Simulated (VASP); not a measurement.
# V in VASP: relaxation of the atoms with PBE

Aim: the relaxation of the atoms of V with PBE.

Program: VASP 6.6.1. These are calculated values, not measurements. Logs are shortened: lines on timing, memory, paths and dates and some standing lists are left out, and cuts for length are marked.

**1. The cell of the first run**

The cell holds a slab with vacuum, 5 atoms: a = 4.239 Å, b = 4.239 Å, c = 19.461 Å, α = 90.00°, β = 90.00°, γ = 120.00°.

**2. Relaxation of the atoms, PBE**

INCAR reads:

```
PREC = Accurate
ENCUT = 450
EDIFF = 1E-7
ISMEAR = -1
SIGMA = 0.05
LREAL = False
LASPH = True
NELM = 120
ALGO = Normal
ISIF = 2
LWAVE = False
LCHARG = False
LDIPOL = True
IDIPOL = 3
DIPOL = 0.5 0.5 0.500
GGA = PE
IBRION = 2
NSW = 60
EDIFFG = -0.01
GGA_COMPAT = False
NELMIN = 4
NELMDL = -8
```

KPOINTS reads:

```
Automatic mesh
0
Gamma
  9 9 1
```

POSCAR reads:

```
V
1.0
    4.2385384045      0.0000000000      0.0000000000
   -2.1192692022      3.6706819332      0.0000000000
    0.0000000000      0.0000000000     19.4608000000
V
5
Direct
    0.8333333330      0.1666666670      0.4110840224
    0.1666666670      0.8333333330      0.4555420111
    0.5000000000      0.5000000000      0.5000000000
    0.8333333330      0.1666666670      0.5444579889
    0.1666666670      0.8333333330      0.5889159776
```

Potentials or basis: VASP PAW PBE potentials, release 64 (V_sv).

Command:

```bash
cat potpaw_PBE.64/V_sv/POTCAR > POTCAR
mpirun -np 1 vasp_std > vasp.out
```

OUTCAR:

```text
PREC = Accurate
   ENCUT = 450
   EDIFF = 1E-7
   ISMEAR = -1
   LREAL = False
   LASPH = True
   NELM = 120
   ISIF = 2
   GGA = PE
   IBRION = 2
   NSW = 60
   EDIFFG = -0.01
   NELMIN = 4
   NELMDL = -8

 ion  position               nearest neighbor table
   1  0.833  0.167  0.411-   2 2.60   2 2.60   4 2.60   2 2.60
   2  0.167  0.833  0.456-   1 2.60   1 2.60   3 2.60   5 2.60   3 2.60   3 2.60   1 2.60
   3  0.500  0.500  0.500-   2 2.60   4 2.60   4 2.60   2 2.60   2 2.60   4 2.60
   4  0.833  0.167  0.544-   5 2.60   5 2.60   3 2.60   1 2.60   3 2.60   3 2.60   5 2.60
   5  0.167  0.833  0.589-   4 2.60   4 2.60   2 2.60   4 2.60

  LATTYP: Found a hexagonal cell.
 ALAT       =     4.2385384045
 C/A-ratio  =     4.5913940474

  Lattice vectors:

 A1 = (   4.2385384045,   0.0000000000,   0.0000000000)
 A2 = (  -2.1192692022,   3.6706819332,   0.0000000000)
 A3 = (   0.0000000000,   0.0000000000,  19.4608000000)

Analysis of symmetry for initial positions (statically):
=====================================================================
 Subroutine PRICEL returns:
 Original cell was already a primitive cell.

 Routine SETGRP: Setting up the symmetry group for a
 hexagonal supercell.

 Subroutine GETGRP returns: Found 12 space group operations
 (whereof  4 operations were pure point group operations)
 out of a pool of 24 trial point group operations.

The static configuration has the point symmetry C_2h.
 The point group associated with its full space group is D_3d.

Analysis of symmetry for dynamics (positions and initial velocities):
=====================================================================
 Subroutine PRICEL returns:
 Original cell was already a primitive cell.

 Routine SETGRP: Setting up the symmetry group for a
 hexagonal supercell.

 Subroutine GETGRP returns: Found 12 space group operations
 (whereof  4 operations were pure point group operations)
 out of a pool of 24 trial point group operations.

The dynamic configuration has the point symmetry C_2h.
 The point group associated with its full space group is D_3d.

 Subroutine INISYM returns: Found 12 space group operations
 (whereof  4 operations are pure point group operations),
 and found     1 'primitive' translations

----------------------------------------------------------------------------------------

                                     Primitive cell

  volume of cell :     302.7775

  direct lattice vectors                    reciprocal lattice vectors
     4.238538404  0.000000000  0.000000000     0.235930386  0.136214472  0.000000000
    -2.119269202  3.670681933  0.000000000     0.000000000  0.272428943  0.000000000
     0.000000000  0.000000000 19.460800000     0.000000000  0.000000000  0.051385349

  length of vectors
     4.238538404  4.238538404 19.460800000     0.272428943  0.272428943  0.051385349

  position of ions in fractional coordinates (direct lattice)
     0.833333333  0.166666667  0.411084022
     0.166666667  0.833333333  0.455542011
     0.500000000  0.500000000  0.500000000
     0.833333333  0.166666667  0.544457989
     0.166666667  0.833333333  0.588915978

  ion indices of the primitive-cell ions
   primitive index   ion index
                 1           1
                 2           2
                 3           3
                 4           4
                 5           5

----------------------------------------------------------------------------------------

 KPOINTS: Automatic mesh

Automatic generation of k-mesh.
 Grid dimensions read from file:
 generate k-points for:    9    9    1

 Generating k-lattice:

  Cartesian coordinates                     Fractional coordinates (reciprocal lattice)
     0.026214487  0.015134941  0.000000000     0.111111111  0.000000000  0.000000000
     0.000000000  0.030269883  0.000000000     0.000000000  0.111111111  0.000000000
     0.000000000  0.000000000  0.051385349     0.000000000  0.000000000  1.000000000

  Length of vectors
     0.030269883  0.030269883  0.051385349

  Shift w.r.t. Gamma in fractional coordinates (k-lattice)
     0.000000000  0.000000000  0.000000000

 Subroutine IBZKPT returns following result:
 ===========================================

 Found     12 irreducible k-points:

 Following reciprocal coordinates:
            Coordinates               Weight
  0.000000  0.000000  0.000000      1.000000
  0.111111  0.000000  0.000000      6.000000
  0.222222  0.000000  0.000000      6.000000
  0.333333  0.000000  0.000000      6.000000
  0.444444  0.000000  0.000000      6.000000
  0.111111  0.111111  0.000000      6.000000
  0.222222  0.111111  0.000000     12.000000
  0.333333  0.111111  0.000000     12.000000
  0.444444  0.111111  0.000000      6.000000
  0.222222  0.222222  0.000000      6.000000
  0.333333  0.222222  0.000000     12.000000
  0.333333  0.333333  0.000000      2.000000
   k-points           NKPTS =     12   k-points in BZ     NKDIM =     12   number of bands    NBANDS=     39
   number of dos      NEDOS =    301   number of ions     NIONS =      5
   total plane-waves  NPLWV = 126000
   dimension x,y,z NGX =    30 NGY =   30 NGZ =  140
   dimension x,y,z NGXF=    60 NGYF=   60 NGZF=  280
   ions per type =               5
   NGX,Y,Z   is equivalent  to a cutoff of  11.77, 11.77, 11.96 a.u.
   NGXF,Y,Z  is equivalent  to a cutoff of  23.53, 23.53, 23.92 a.u.
 SYSTEM =  unknown system
   PREC   = accura    normal or accurate (medium, high low for compatibility)
   ISTART =      0    job   : 0-new  1-cont  2-samecut
   ICHARG =      2    charge: 1-file 2-atom 10-const
   ISPIN  =      1    spin polarized calculation?
   LNONCOLLINEAR =      F non collinear calculations
   LSORBIT =      F    spin-orbit coupling
   LASPH  =      T    aspherical Exc in radial PAW
   ENCUT  =  450.0 eV  33.07 Ry    5.75 a.u.   7.33  7.33 33.66*2*pi/ulx,y,z
   NELM   =    120;   NELMIN=  4; NELMDL= -8     # of ELM steps
   EDIFF  = 0.1E-06   stopping-criterion for ELM
   LREAL  =      F    real-space projection
   EDIFFG = -.1E-01   stopping-criterion for IOM
   NSW    =     60    number of steps for IOM
   IBRION =      2    ionic relax: 0-MD 1-quasi-New 2-CG
   NFREE  =      1    steps in history (QN), initial steepest desc. (CG)
   ISIF   =      2    stress and relaxation
   ISYM   =      2    0-nonsym 1-usesym 2-fastsym
   POTIM  = 0.5000    time-step for ionic-motion
   TEBEG  =    0.0;   TEEND  =   0.0 temperature during run
   PSTRESS=    0.0 pullay stress
   NELECT =      65.0000    total number of electrons
   NUPDOWN=      -1.0000    fix difference up-down
   EMIN   =  10.00;   EMAX   =-10.00  energy-range for DOS
   EFERMI =   0.00;   METHOD = LEGACY
   ISMEAR =    -1;   SIGMA  =   0.05  broadening in eV -4-tet -1-fermi 0-gaus
   EFERMI_NEDOS =   21; number of points for ismear=-14 and -15
   IALGO  =     38    algorithm
   IMIX   =      4    mixing-type and parameters
     AMIX     =   0.40;   BMIX     =  1.00
     AMIX_MAG =   1.60;   BMIX_MAG =  1.00
  volume/ion in A,a.u.               =      60.56       408.65
  Fermi-wavevector in a.u.,A,eV,Ry     =   0.980253  1.852409 13.073778  0.960896
  Thomas-Fermi vector in A             =   2.111169
   LORBIT       =      0    0 simple, 1 ext, 2 COOP (PROOUT), +10 PAW based schemes
   GGA     = PE    functional components
   LHFCALC =     F    Hartree Fock is set to
   AEXX    =    0.0000 exact exchange contribution
   IVDW    =     0    specifies the selected vdW correction
   LEPSILON=     F    determine dielectric tensor
   LRPA    =     F    only Hartree local field effects (RPA)
 conjugate gradient relaxation of ions
 non-spin polarized calculation
  energy-cutoff  :      450.00
  volume of cell :      302.78
 maximum number of plane-waves:      6637
 NGX is ok and might be reduce to    30

 dipolmoment           0.000000      0.000000     -0.000000 electrons x Angstroem

--------------------------------------- Ionic step        1  -------------------------------------------

 number of electron      65.0000053 magnetization

 Free energy of the ion-electron system (eV)
  ---------------------------------------------------
  ext. energy  EPLUGINS =         0.00000000
  ---------------------------------------------------
  free energy    TOTEN  =       -39.09626506 eV

  energy without entropy =      -39.00748149  energy(sigma->0) =      -39.05187328

------------------------ aborting loop because EDIFF is reached ----------------------------------------

  FORCE on cell =-STRESS in cart. coord.  units (eV):
  Direction    XX          YY          ZZ          XY          YZ          ZX
  --------------------------------------------------------------------------------------
  -------------------------------------------------------------------------------------
  Total       -8.0906238     -8.0906238     -8.0982635     -0.0000000     -0.0000000      0.0000000
  in kB      -42.8123457    -42.8123457    -42.8527718     -0.0000000     -0.0000000      0.0000000
  external PRESSURE =     -42.8258211 kB  Pullay stress =       0.0000000 kB
[... 258 lines left out ...]
  energy  without entropy=      -39.8064602612  energy(sigma->0) =      -39.83177653

--------------------------------------- Ionic step        8  -------------------------------------------

 number of electron      65.0000058 magnetization

 dipolmoment           0.000000      0.000000      0.000000 electrons x Angstroem

 Free energy of the ion-electron system (eV)
  ---------------------------------------------------
  ext. energy  EPLUGINS =         0.00000000
  ---------------------------------------------------
  free energy    TOTEN  =       -39.85719265 eV

  energy without entropy =      -39.80637702  energy(sigma->0) =      -39.83178484

 E-fermi :  -0.5646     XC(G=0):  -3.9565

 val. band max:       -0.5861969280   @ k =   0.1111   0.1111   0.0000
 cond. band min:      -0.5575073414   @ k =   0.3333   0.1111   0.0000
 fundamental gap:      0.0286895866
 Fermi energy:        -0.5646002338

 k-point     1 :       0.0000    0.0000    0.0000
  band No.  band energies     occupation
      1     -64.4429      2.00000
      2     -64.3225      2.00000
      3     -64.2987      2.00000
      4     -63.9017      2.00000
      5     -63.8643      2.00000
      6     -38.6382      2.00000
[... 493 lines left out ...]
     38       0.5454      0.00000
     39       1.0435      0.00000

------------------------ aborting loop because EDIFF is reached ----------------------------------------

 vacuum level on the upper side and lower side of the slab       (xc-potential included)        -0.022        -0.022

  FORCE on cell =-STRESS in cart. coord.  units (eV):
  Direction    XX          YY          ZZ          XY          YZ          ZX
  --------------------------------------------------------------------------------------
  -------------------------------------------------------------------------------------
  Total       -0.9396326     -0.9396326     -0.3391278     -0.0000000      0.0000000     -0.0000000
  in kB       -4.9721600     -4.9721600     -1.7945288     -0.0000000      0.0000000     -0.0000000
  external PRESSURE =      -3.9129496 kB  Pullay stress =       0.0000000 kB

 VOLUME and BASIS-vectors are now :
 -----------------------------------------------------------------------------
  energy-cutoff  :      450.00
  volume of cell :      302.78
      direct lattice vectors                 reciprocal lattice vectors
     4.238538404  0.000000000  0.000000000     0.235930386  0.136214472  0.000000000
    -2.119269202  3.670681933  0.000000000     0.000000000  0.272428943  0.000000000
     0.000000000  0.000000000 19.460800000     0.000000000  0.000000000  0.051385349
[... 11 lines left out ...]
  FREE ENERGIE OF THE ION-ELECTRON SYSTEM (eV)
  ---------------------------------------------------
  free  energy   TOTEN  =       -39.8571926470 eV

  energy  without entropy=      -39.8063770248  energy(sigma->0) =      -39.83178484

 reached required accuracy - stopping structural energy minimisation

 vacuum level on the upper side and lower side of the slab         3.108         3.108
```

It took 28 min on 1 thread of Oxide Virtual Turin-like, shared host; peak memory 0.36 GiB.

What came out:

| Item | Value |
| --- | --- |
| Free energy | -39.8572 eV |
| Energy gained by relaxing | 152.2 meV/atom |
| Ionic steps | 8 |
| Largest force after relaxing | 0.007 eV/Å |
| Band gap on the k mesh | zero (an odd number of electrons rules out a gap without spin polarisation) |

Forces on the atoms (eV/Å):
```
V    0.000  0.000 -0.007
V    0.000  0.000 -0.003
V    0.000  0.000  0.000
V    0.000  0.000  0.003
V    0.000  0.000  0.007
```

Step by step:
| step | energy change (eV) | largest force (eV/Å) | pressure (GPa) |
| --- | --- | --- | --- |
| 1 | 0.0000 | 1.6301 | -4.28 |
| 2 | -0.3724 | 1.3951 | -3.19 |
| 3 | -0.6771 | 1.1153 | 0.96 |
| 4 | -0.7345 | 0.4426 | -1.15 |
| 5 | -0.7594 | 0.1315 | -0.55 |
| 6 | -0.7603 | 0.0582 | -0.40 |
| 7 | -0.7608 | 0.0227 | -0.40 |
| 8 | -0.7609 | 0.0065 | -0.39 |

Final structure:
```xyz
5
Lattice="4.2385 0.0000 0.0000 -2.1193 3.6707 0.0000 0.0000 0.0000 19.4608" Properties=species:S:1:pos:R:3 pbc="T T T"
V     3.1789    0.6118    8.2220
V    -1.0596    3.0589    9.0397
V     1.0596    1.8353    9.7304
V     3.1789    0.6118   10.4211
V    -1.0596    3.0589   11.2388
```

The gap in the log of VASP goes by the Fermi energy; the results here count the filled bands.